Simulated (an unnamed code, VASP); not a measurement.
# TaN: VASP beside the unnamed code

INCAR

```
  PREC = Accurate
  ENCUT = 520
  EDIFF = 1E-6
  ISMEAR = 0
  SIGMA = 0.15
  LREAL = False
  LASPH = True
  NELM = 60
  ALGO = Normal
  ISIF = 2
  LWAVE = False
  LCHARG = True
  GGA = PS
  LELF = True
  LVHAR = True
  NBANDS = 24
```

Contents of KPOINTS:

```
Automatic mesh
0
Gamma
  18 18 10
```

POSCAR

```
TaN
1.0
    3.1415011232      0.0000000000      0.0000000000
   -1.5707505617      2.7206197787      0.0000000000
    0.0000000000      0.0000000000      5.0882000000
Ta N
2 2
Direct
    0.3333333333      0.6666666667      0.0000000000
    0.6666666667      0.3333333333      0.5000000000
    0.3333333333      0.6666666667      0.3850000000
    0.6666666667      0.3333333333      0.8850000000
```

Input for the unnamed code:

```yaml
crystal:
  lattice:
    - [3.1415011232, 0.0, 0.0]
    - [-1.5707505617, 2.7206197787, 0.0]
    - [0.0, 0.0, 5.0882]
  atoms:
    - { symbol: Ta, position: [0.3333333333, 0.6666666667, 0.0] }
    - { symbol: Ta, position: [0.6666666667, 0.3333333333, 0.5] }
    - { symbol: "N", position: [0.3333333333, 0.6666666667, 0.385] }
    - { symbol: "N", position: [0.6666666667, 0.3333333333, 0.885] }
basis:
  ecutwfc: 420
kpoints:
  mp_grid: { grid: [18, 18, 10] }
hamiltonian:
  xc: pbesol
scf:
  occupations: { method: gaussian, width: 0.15 }
output:
  forces: true
  stress: true
  eigenvalues: true
```

Change from the starting cell: strain +0.030 along x and y, +0.030 along z, atoms carried along.

Alike in both runs: task single point; functional PBEsol; k mesh 18 × 18 × 10; occupations gaussian, width 0.15 eV; no spin polarisation.

```csv
,VASP,unnamed code
version,VASP 6.6.1,unnamed code
potentials or method,"VASP PAW PBE potentials, release 64 (Ta_pv, N)","scalar-relativistic, plane waves, PAW"
plane-wave cutoff (eV),520,420
valence electrons in the cell,32,36
```

The unnamed code gave:

```
gap on the k mesh at the Fermi level (eV)                     : none
pressure (GPa)                                                : 71.7
traceless stress, the component that is largest in VASP (GPa) : -10.87
rms of the force components (eV/Å)                            : 1.171
```

Question: Which values does VASP return?

Answer: gap on the k mesh at the Fermi level (eV): none; pressure (GPa): 73.9; traceless stress, the component that is largest in VASP (GPa): -11.18; rms of the force components (eV/Å): 1.190.

VASP's potentials were made for PBE, not for PBEsol. Atom by atom the forces differ by 0.020 eV/Å (rms over components). A gap of «none» marks a metal or a gap that the smearing closes. Both programs put the cell under a high pressure, so it lies far from rest at this level. VASP's potentials hold 32 valence electrons a cell and the unnamed code's 36, so a difference there can come from the potentials and not from the codes.

Spin-orbit coupling is off throughout. Noted on VASP's run: the cell as given lies far from equilibrium.

Time and hardware:

|  | VASP | unnamed code |
| --- | --- | --- |
| wall time | not given | 36 s |
| run on | 1 core | 1 thread |
| processor | AMD EPYC 7R13 (Zen 3) | AMD EPYC (Zen 3) |
| launch command | `mpirun -np 1 vasp_std > vasp.out` | `dft run input.yaml --threads 1 --pin off --max-ram 2560MiB --backend cpu --events-out ev --progress --plain --runs-dir out` |

Each time is that of a single run on a shared host, so it is rough. A time includes anything else that the run computed. The unnamed code was a development build. These times show the scale of the cost.
